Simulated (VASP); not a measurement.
# CrSiS (P4mm) in VASP: notebook

Runs on CrSiS. Level: PBE. Tasks: single point, relaxation of cell and atoms.

All numbers are computed with VASP 6.6.1; they aren't measurements. Logs are shortened: lines on timing, memory, paths and dates and some standing lists are left out, and cuts for length are marked.

## Step 1: The cell of the first run

It takes space group P4mm (No. 99, tetragonal). The conventional cell has a = 2.876 Å, b = 2.876 Å, c = 4.966 Å, α = 90.00°, β = 90.00°, γ = 90.00°. Within 3.2 Å of Cr (site symmetry 4mm) lie 4 S at 2.41 Å and 4 Si at 2.48 Å and 4 Cr at 2.88 Å. Si (site symmetry 4mm) has 2 S at 2.26 to 2.70 Å and 4 Cr at 2.48 Å and 4 Si at 2.88 Å within 3.0 Å. S (site symmetry 4mm) has 2 Si at 2.26 to 2.70 Å and 4 Cr at 2.41 Å and 4 S at 2.88 Å within 3.0 Å.

The cell was generated, and may not be a known phase.

## Step 2: Single point, PBE, collinear spin, ferromagnetic start

File INCAR:

```
SYSTEM = CrSiS
PREC     = Accurate       ! precision mode
ENCUT    = 520            ! plane-wave cutoff, eV
EDIFF    = 1E-7           ! SCF threshold, eV
ISMEAR   = 0              ! smearing method
SIGMA    = 0.15           ! smearing width, eV
LREAL    = .FALSE.        ! projectors in reciprocal space
LASPH    = .TRUE.         ! aspherical terms in the spheres
NELM     = 150            ! most SCF steps
ALGO     = Normal         ! electronic algorithm
ISIF     = 2              ! what is computed and relaxed
LWAVE    = .FALSE.        ! write WAVECAR
LCHARG   = .TRUE.         ! write CHGCAR
ISPIN    = 2              ! spin polarisation
MAGMOM   = 3 0 0          ! initial moments
LORBIT   = 11             ! projections on sites
LMAXMIX  = 4              ! l up to which the mixer works
GGA      = PE             ! functional
LELF     = .TRUE.         ! ELF
LVHAR    = .TRUE.       
NBANDS   = 22             ! bands
```

File KPOINTS:

```
regular mesh
0
G
  4 4 4
  0 0 0
```

File POSCAR:

```
CrSiS
1.0
    2.8761767452      0.0000000000      0.0000000000
    0.0000000000      2.8761767452      0.0000000000
    0.0000000000      0.0000000000      4.9664273207
Cr Si S
1 1 1
Direct
    0.5000000000      0.5000000000      0.2768905561
    0.0000000000      0.0000000000      0.9925683331
    0.0000000000      0.0000000000      0.5368046408
```

Potentials or basis: VASP PAW PBE potentials, release 64 (Cr_pv, Si, S).

Launch:

```
cat potpaw_PBE.64/Cr_pv/POTCAR potpaw_PBE.64/Si/POTCAR potpaw_PBE.64/S/POTCAR > POTCAR
mpirun -np 1 vasp_std > vasp.out
```

OUTCAR:

```text
SYSTEM = CrSiS
   PREC = Accurate
   ENCUT = 520
   EDIFF = 1E-7
   ISMEAR = 0
   LREAL = .FALSE.
   LASPH = .TRUE.
   NELM = 150
   ISIF = 2
   ISPIN = 2
   LORBIT = 11
   GGA = PE

 ion  position               nearest neighbor table
   1  0.500  0.500  0.277-   3 2.41   3 2.41   3 2.41   3 2.41   2 2.48   2 2.48   2 2.48   2 2.48

   2  0.000  0.000  0.993-   3 2.26   1 2.48   1 2.48   1 2.48   1 2.48   3 2.70
   3  0.000  0.000  0.537-   2 2.26   1 2.41   1 2.41   1 2.41   1 2.41   2 2.70

  LATTYP: Found a simple tetragonal cell.
 ALAT       =     2.8761767452
 C/A-ratio  =     1.7267462193

  Lattice vectors:

 A1 = (   2.8761767452,   0.0000000000,   0.0000000000)
 A2 = (   0.0000000000,   2.8761767452,   0.0000000000)
 A3 = (   0.0000000000,   0.0000000000,   4.9664273207)

Analysis of symmetry for initial positions (statically):
=====================================================================
 Subroutine PRICEL returns:
 Original cell was already a primitive cell.

 Routine SETGRP: Setting up the symmetry group for a
 simple tetragonal supercell.

 Subroutine GETGRP returns: Found  8 space group operations
 (whereof  8 operations were pure point group operations)
 out of a pool of 16 trial point group operations.

The static configuration has the point symmetry C_4v.

Analysis of symmetry for dynamics (positions and initial velocities):
=====================================================================
 Subroutine PRICEL returns:
 Original cell was already a primitive cell.

 Routine SETGRP: Setting up the symmetry group for a
 simple tetragonal supercell.

 Subroutine GETGRP returns: Found  8 space group operations
 (whereof  8 operations were pure point group operations)
 out of a pool of 16 trial point group operations.

The dynamic configuration has the point symmetry C_4v.

Analysis of structural, dynamic, and magnetic symmetry:
=====================================================================
 Subroutine PRICEL returns:
 Original cell was already a primitive cell.

 Routine SETGRP: Setting up the symmetry group for a
 simple tetragonal supercell.

 Subroutine GETGRP returns: Found  8 space group operations
 (whereof  8 operations were pure point group operations)
 out of a pool of 16 trial point group operations.

The overall configuration has the point symmetry C_4v.

 Subroutine INISYM returns: Found  8 space group operations
 (whereof  8 operations are pure point group operations),
 and found     1 'primitive' translations

----------------------------------------------------------------------------------------

                                     Primitive cell

  volume of cell :      41.0842

  direct lattice vectors                    reciprocal lattice vectors
     2.876176745  0.000000000  0.000000000     0.347683779  0.000000000  0.000000000
     0.000000000  2.876176745  0.000000000     0.000000000  0.347683779  0.000000000
     0.000000000  0.000000000  4.966427321     0.000000000  0.000000000  0.201351985

  length of vectors
     2.876176745  2.876176745  4.966427321     0.347683779  0.347683779  0.201351985

  position of ions in fractional coordinates (direct lattice)
     0.500000000  0.500000000  0.276890556
     0.000000000  0.000000000  0.992568333
     0.000000000  0.000000000  0.536804641

  ion indices of the primitive-cell ions
   primitive index   ion index
                 1           1
                 2           2
                 3           3

----------------------------------------------------------------------------------------

 KPOINTS: regular mesh

Automatic generation of k-mesh.
 Grid dimensions read from file:
 generate k-points for:    4    4    4

 Generating k-lattice:

  Cartesian coordinates                     Fractional coordinates (reciprocal lattice)
     0.086920945  0.000000000  0.000000000     0.250000000  0.000000000  0.000000000
     0.000000000  0.086920945  0.000000000     0.000000000  0.250000000  0.000000000
     0.000000000  0.000000000  0.050337996     0.000000000  0.000000000  0.250000000

  Length of vectors
     0.086920945  0.086920945  0.050337996

  Shift w.r.t. Gamma in fractional coordinates (k-lattice)
     0.000000000  0.000000000  0.000000000

 Subroutine IBZKPT returns following result:
 ===========================================

 Found     18 irreducible k-points:

 Following reciprocal coordinates:
            Coordinates               Weight
  0.000000  0.000000  0.000000      1.000000
  0.250000  0.000000  0.000000      4.000000
  0.500000  0.000000  0.000000      2.000000
  0.250000  0.250000  0.000000      4.000000
  0.500000  0.250000  0.000000      4.000000
  0.500000  0.500000  0.000000      1.000000
[... 10 lines left out ...]
  0.500000  0.250000  0.500000      4.000000
  0.500000  0.500000  0.500000      1.000000
   k-points           NKPTS =     18   k-points in BZ     NKDIM =     18   number of bands    NBANDS=     22
[... 57 lines left out ...]

 number of electron      21.9999995 magnetization      -0.0000501

 Free energy of the ion-electron system (eV)
  ---------------------------------------------------
  ext. energy  EPLUGINS =         0.00000000
  ---------------------------------------------------
  free energy    TOTEN  =       -19.49436049 eV

  energy without entropy =      -19.48080837  energy(sigma->0) =      -19.48758443

 E-fermi :  10.1000     XC(G=0): -11.7811

 val. band max:       10.0333598880   @ k =   0.5000   0.5000   0.5000
 cond. band min:      10.1557772717   @ k =   0.2500   0.2500   0.0000
 fundamental gap:      0.1224173837
 Fermi energy:        10.0999949222

 spin component 1

 k-point     1 :       0.0000    0.0000    0.0000
  band No.  band energies     occupation
      1     -33.0057      1.00000
      2     -33.0057      1.00000
      3     -32.8646      1.00000
      4      -6.4672      1.00000
      5       0.4630      1.00000
      6       1.4084      1.00000
[... 14 lines left out ...]
     21      19.6512      0.00000
     22      19.6512      0.00000

 k-point     2 :       0.2500    0.0000    0.0000
  band No.  band energies     occupation
      1     -33.0912      1.00000
      2     -32.9977      1.00000
      3     -32.8541      1.00000
      4      -5.7151      1.00000
      5       1.1285      1.00000
      6       2.2393      1.00000
[... 14 lines left out ...]
     21      20.9323      0.00000
     22      21.6472      0.00000
[... 358 lines left out ...]
      6       2.8008      1.00000
[... 14 lines left out ...]
     21      19.1162      0.00000
     22      20.9483      0.00000

 k-point    18 :       0.5000    0.5000    0.5000
  band No.  band energies     occupation
      1     -33.1503      1.00000
      2     -33.1503      1.00000
      3     -32.8249      1.00000
      4      -3.1542      1.00000
      5       2.1298      1.00000
      6       3.3211      1.00000
[... 14 lines left out ...]
     21      18.2564      0.00000
     22      20.3544      0.00000
 Fermi energy:        10.0999949222

 spin component 2

 k-point     1 :       0.0000    0.0000    0.0000
  band No.  band energies     occupation
      1     -33.0058      1.00000
      2     -33.0058      1.00000
      3     -32.8648      1.00000
      4      -6.4672      1.00000
      5       0.4630      1.00000
      6       1.4084      1.00000
[... 14 lines left out ...]
     21      19.6513      0.00000
     22      19.6513      0.00000

 k-point     2 :       0.2500    0.0000    0.0000
  band No.  band energies     occupation
      1     -33.0913      1.00000
      2     -32.9978      1.00000
      3     -32.8542      1.00000
      4      -5.7151      1.00000
      5       1.1285      1.00000
      6       2.2393      1.00000
[... 14 lines left out ...]
     21      20.9323      0.00000
     22      21.6472      0.00000
[... 373 lines left out ...]
     21      19.1162      0.00000
     22      20.9483      0.00000

 k-point    18 :       0.5000    0.5000    0.5000
  band No.  band energies     occupation
      1     -33.1504      1.00000
      2     -33.1504      1.00000
      3     -32.8250      1.00000
      4      -3.1542      1.00000
      5       2.1298      1.00000
      6       3.3211      1.00000
[... 14 lines left out ...]
     21      18.2564      0.00000
     22      20.3543      0.00000

------------------------ aborting loop because EDIFF is reached ----------------------------------------

  FORCE on cell =-STRESS in cart. coord.  units (eV):
  Direction    XX          YY          ZZ          XY          YZ          ZX
  --------------------------------------------------------------------------------------
  -------------------------------------------------------------------------------------
  Total       -0.0120495     -0.0120495     -0.1753827      0.0000000      0.0000000      0.0000000
  in kB       -0.4698988     -0.4698988     -6.8394639      0.0000000      0.0000000      0.0000000
  external PRESSURE =      -2.5930871 kB  Pullay stress =       0.0000000 kB

 VOLUME and BASIS-vectors are now :
 -----------------------------------------------------------------------------
  energy-cutoff  :      520.00
  volume of cell :       41.08
      direct lattice vectors                 reciprocal lattice vectors
     2.876176745  0.000000000  0.000000000     0.347683779  0.000000000  0.000000000
     0.000000000  2.876176745  0.000000000     0.000000000  0.347683779  0.000000000
     0.000000000  0.000000000  4.966427321     0.000000000  0.000000000  0.201351985

 POSITION                                       TOTAL-FORCE (eV/Angst)
 -----------------------------------------------------------------------------------
      1.43809      1.43809      1.37516         0.000000      0.000000     -0.003653
      0.00000      0.00000      4.92952         0.000000     -0.000000      0.008664
      0.00000      0.00000      2.66600         0.000000     -0.000000     -0.005011
 -----------------------------------------------------------------------------------
    total drift:                                0.000000      0.000000     -0.000475

  FREE ENERGIE OF THE ION-ELECTRON SYSTEM (eV)
  ---------------------------------------------------
  free  energy   TOTEN  =       -19.4943604929 eV

  energy  without entropy=      -19.4808083663  energy(sigma->0) =      -19.48758443

 total charge

# of ion       s       p       d       tot
------------------------------------------
    1        0.284   6.315   4.412  11.010
    2        0.766   0.825   0.000   1.591
    3        1.361   2.320   0.000   3.680
--------------------------------------------------
tot          2.410   9.460   4.412  16.282

 magnetization (x)

# of ion       s       p       d       tot
------------------------------------------
    1       -0.000   0.000  -0.000  -0.000
    2        0.000   0.000   0.000   0.000
    3        0.000   0.000   0.000   0.000
--------------------------------------------------
tot          0.000   0.000  -0.000  -0.000
```

Run time: 68 s. Hardware: 1 thread of Oxide Virtual Turin-like, shared host; peak memory 0.15 GiB.

Results:

```
Free energy                                           : -19.4944 eV
Pressure                                              : -0.3 GPa
Largest force                                         : 0.009 eV/Å
Band gap on the k mesh                                : zero (filled and empty bands overlap)
Net moment                                            : 0.00 μB per cell
Valence electrons inside the program's atomic spheres : Cr 11.01; Si 1.59; S 3.68
```

Forces on the atoms (eV/Å):
```
Cr   0.000  0.000 -0.004
Si   0.000  0.000  0.009
S    0.000  0.000 -0.005
```

Stress tensor (GPa, compression positive):
```
-0.05  0.00  0.00
 0.00 -0.05  0.00
 0.00  0.00 -0.68
```

Caveat: the k points lie up to 0.55 Å⁻¹ apart, too coarse for converged energies and pressures of a metal; an empty level that is flat over the whole mesh can mark a ghost state of the potentials, or a narrow d or f band; the moments typed at the start vanished in this run. With open d or f shells a metallic result of PBE can be an artefact of self-interaction; +U or a hybrid may open a gap.

## Step 3: Single point, PBE

File INCAR:

```
PREC = Accurate
ENCUT = 520
EDIFF = 1E-7
ISMEAR = 0
SIGMA = 0.1
LREAL = F
LASPH = T
NELM = 80
ALGO = Fast
ISIF = 2
LWAVE = F
LCHARG = T
GGA = PE
LELF = T
LVHAR = T
NBANDS = 18
```

File KPOINTS:

```
Automatic mesh
0
Gamma
  12 12 8
```

File POSCAR:

```
CrSiS
1.0
    2.8813400463      0.0000000000      0.0000000000
    0.0000000000      2.8813400463      0.0000000000
    0.0000000000      0.0000000000      4.9480567170
Cr Si S
1 1 1
Direct
    0.5000000000      0.5000000000      0.2803891439
    0.0000000000      0.0000000000      0.9923516216
    0.0000000000      0.0000000000      0.5335227645
```

Potentials or basis: VASP PAW PBE potentials, release 64 (Cr_pv, Si, S).

Launch:

```
cat potpaw_PBE.64/Cr_pv/POTCAR potpaw_PBE.64/Si/POTCAR potpaw_PBE.64/S/POTCAR > POTCAR
mpirun -np 1 vasp_std > vasp.out
```

Run time: 3.6 min. Hardware: 1 thread of Oxide Virtual Turin-like, shared host; peak memory 0.2 GiB.

Results (log left out):

* Free energy: -19.4898 eV
* Pressure: -0.2 GPa
* Largest force: 0.009 eV/Å
* Band gap on the k mesh: zero (bands 11 and 12 overlap by 0.48 eV)

Forces on the atoms (eV/Å):
```
Cr   0.000  0.000 -0.007
Si   0.000  0.000 -0.002
S    0.000  0.000  0.009
```

Levels at points of the mesh, in eV from the Fermi level:
```
           k point  band 8  band 9  band 10  band 11  band 12  band 13  band 14  band 15
(0.00, 0.00, 0.00)   -2.30   -2.30    -0.67     0.13     0.40     0.40     5.08     6.41
(0.50, 0.00, 0.00)   -3.83   -2.80    -2.35    -0.20     1.11     1.14     1.78     3.36
(0.50, 0.50, 0.00)   -3.94   -3.94    -3.83    -1.28     1.18     3.03     3.03     3.15
(0.00, 0.00, 0.50)   -2.54   -2.44    -2.44     0.13     0.97     0.97     2.32     4.83
(0.50, 0.00, 0.50)   -3.83   -2.72    -1.35    -0.23     0.67     1.32     1.44     3.49
(0.50, 0.50, 0.50)   -3.69   -3.69    -0.56     0.04     0.97     0.97     1.18     1.25
```

Caveat: the run has no spin polarisation. Spin polarisation is off, so any magnetic state and its effect on volume and gap are missing.

## Step 4: Relaxation of cell and atoms, PBE

File INCAR:

```
SYSTEM = CrSiS
PREC = Accurate
ENCUT = 600
EDIFF = 1E-6
ISMEAR = 0
SIGMA = 0.1
LREAL = .FALSE.
LASPH = .TRUE.
NELM = 100
ALGO = Normal
ISIF = 3
LWAVE = .FALSE.
LCHARG = .FALSE.
GGA = PE
IBRION = 2
NSW = 100
EDIFFG = -0.01
```

File KPOINTS:

```
regular mesh
0
G
  12 12 8
  0 0 0
```

File POSCAR:

```
CrSiS
1.0
    2.8761767452      0.0000000000      0.0000000000
    0.0000000000      2.8761767452      0.0000000000
    0.0000000000      0.0000000000      4.9664273207
Cr Si S
1 1 1
Direct
    0.5000000000      0.5000000000      0.2768905561
    0.0000000000      0.0000000000      0.9925683331
    0.0000000000      0.0000000000      0.5368046408
```

Launch:

```
cat potpaw_PBE.64/Cr_pv/POTCAR potpaw_PBE.64/Si/POTCAR potpaw_PBE.64/S/POTCAR > POTCAR
mpirun -np 1 vasp_std > vasp.out
```

Wall time 6.4 min (1 thread of Oxide Virtual Turin-like, shared host); peak memory 0.22 GiB.

It converged, with:

- Free energy: -19.4901 eV
- Relaxed volume: 13.68 Å³/atom
- Relaxed cell: a = 2.881 Å, b = 2.881 Å, c = 4.946 Å, α = 90.00°, β = 90.00°, γ = 90.00°
- Space group after relaxing (to 0.1 Å): P4mm (No. 99)
- Energy gained by relaxing: 2.1 meV/atom
- Ionic steps: 6
- Pressure after relaxing: 0.0 GPa
- Largest force after relaxing: 0.006 eV/Å
- Band gap on the k mesh: zero (bands 11 and 12 overlap by 0.48 eV)

Forces in eV/Å, atoms in the order of the input:
```
Cr   0.000  0.000  0.004
Si   0.000  0.000 -0.006
S    0.000  0.000  0.002
```

Step by step:
| step | energy change (eV) | largest force (eV/Å) | pressure (GPa) | volume (Å³) |
| --- | --- | --- | --- | --- |
| 1 | 0.0000 | 0.3259 | -0.16 | 41.08 |
| 2 | -0.0059 | 0.0496 | 0.28 | 41.00 |
| 3 | -0.0059 | 0.0602 | 0.24 | 41.01 |
| 4 | -0.0062 | 0.0061 | -0.26 | 41.12 |
| 5 | -0.0062 | 0.0114 | -0.12 | 41.10 |
| 6 | -0.0062 | 0.0062 | 0.00 | 41.05 |

Final structure:
```
CELL_PARAMETERS angstrom
2.88107 0.00000 0.00000
0.00000 2.88107 0.00000
0.00000 0.00000 4.94561
ATOMIC_POSITIONS crystal
Cr 0.50000 0.50000 0.28027
Si 0.00000 0.00000 0.99239
S 0.00000 0.00000 0.53360
```

Levels at points of the mesh, in eV from the Fermi level:
| k point | band 8 | band 9 | band 10 | band 11 | band 12 | band 13 | band 14 | band 15 |
| --- | --- | --- | --- | --- | --- | --- | --- | --- |
| (0.00, 0.00, 0.00) | -2.30 | -2.30 | -0.67 | 0.13 | 0.40 | 0.40 | 5.09 | 6.41 |
| (0.50, 0.00, 0.00) | -3.83 | -2.80 | -2.35 | -0.20 | 1.12 | 1.14 | 1.78 | 3.37 |
| (0.50, 0.50, 0.00) | -3.94 | -3.94 | -3.83 | -1.29 | 1.18 | 3.03 | 3.03 | 3.15 |
| (0.00, 0.00, 0.50) | -2.54 | -2.44 | -2.44 | 0.13 | 0.97 | 0.97 | 2.32 | 4.83 |
| (0.50, 0.00, 0.50) | -3.83 | -2.72 | -1.35 | -0.23 | 0.68 | 1.32 | 1.44 | 3.50 |
| (0.50, 0.50, 0.50) | -3.69 | -3.69 | -0.56 | 0.04 | 0.97 | 0.97 | 1.18 | 1.26 |

Caveat: the run has no spin polarisation. Spin polarisation is off, so any magnetic state and its effect on volume and gap are missing.

The gap in the log of VASP goes by the Fermi energy; the results here count the filled bands.